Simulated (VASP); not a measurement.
## Nb: electric field gradients with PBE

Crystal: Nb.

```xyz
2
Lattice="0.0000 2.8964 2.8964 2.8964 0.0000 2.8964 2.8964 2.8964 0.0000" Properties=species:S:1:pos:R:3 pbc="T T T"
Nb    0.0000    0.0000    0.0000
Nb    1.4482    1.4482    1.4482
```

This cell differs from its parent crystal: volume scaled by 0.9405.

- Program: VASP 6.6.1
- Task: electric field gradients
- Functional: PBE
- Potentials or basis: VASP PAW PBE potentials, release 64 (Nb_sv)
- Cutoff: 400 eV
- k mesh: 11 × 11 × 11
- Occupations: fermi-dirac, width 0.08 eV
- Spin: no spin polarisation
- Dipole correction: no
- Further INCAR settings: ALGO = Normal; EDIFF = 1e-08; NBANDS = 20

- Pressure: 4.0 GPa
- Band gap on the k mesh: zero (band 13 reaches 7.88 eV, above the bottom of band 14 at 6.57 eV)

Levels at points of the mesh, in eV from the Fermi level:
| k point | band 11 | band 12 | band 13 | band 14 | band 15 | band 16 |
| --- | --- | --- | --- | --- | --- | --- |
| (0.00, 0.00, 0.00) | -1.63 | -0.58 | -0.58 | -0.58 | 2.01 | 2.01 |

Run time: 52 s on 1 thread of Intel(R) Xeon(R) Platinum 8375C CPU @ 2.90GHz (Ice Lake), on a shared host, peak memory 0.16 GiB.

Caveat: without QUAD_EFG the Cq values of the log hold for a quadrupole moment of 1 mb, not for the nuclei.
